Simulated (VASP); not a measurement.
Crystal: InAs (zincblende type).

```
In As
1.0
     0.00000    3.09340    3.09340
     3.09340    0.00000    3.09340
     3.09340    3.09340    0.00000
In As
1 1
Direct
  0.00000 0.00000 0.00000
  0.25000 0.25000 0.25000
```

Base run:

| Property | Result |
| --- | --- |
| Program | VASP 6.6.1 |
| Functional | r2SCAN |
| Potentials or basis | VASP PAW PBE potentials, release 64 (In_d, As) |
| Cutoff | 550 eV |
| k mesh | 11 × 11 × 11 |
| Occupations | fermi-dirac, width 0.08 eV |
| Spin | no spin polarisation |

Its results: band gap on the k mesh zero (filled and empty bands touch); pressure -2.0 GPa.

Task: The run is repeated on the same cell with these changes: functional from r2SCAN to PBE; cutoff from 550 eV to 500 eV. What comes out?

Result: Band gap on the k mesh zero (filled and empty bands touch); pressure 0.0 GPa.

Caveats: semilocal functionals underestimate gaps, and a narrow one can read as zero; spin-orbit coupling is left out, which moves the levels of the heavy elements; the PAW data sets were made with another functional, which shifts forces and pressure a little (at least some runs).

Wall times with 2 atoms in the input: PBE single point, 30 s on one MPI rank of Intel Xeon (Emerald Rapids); r2SCAN single point, 3.8 min on one MPI rank of Intel Xeon 8481C. Launch command: `mpirun -np 1 vasp_std > vasp.out`. The times give a sense of scale, and aren't a controlled comparison. The hosts were shared with other jobs.
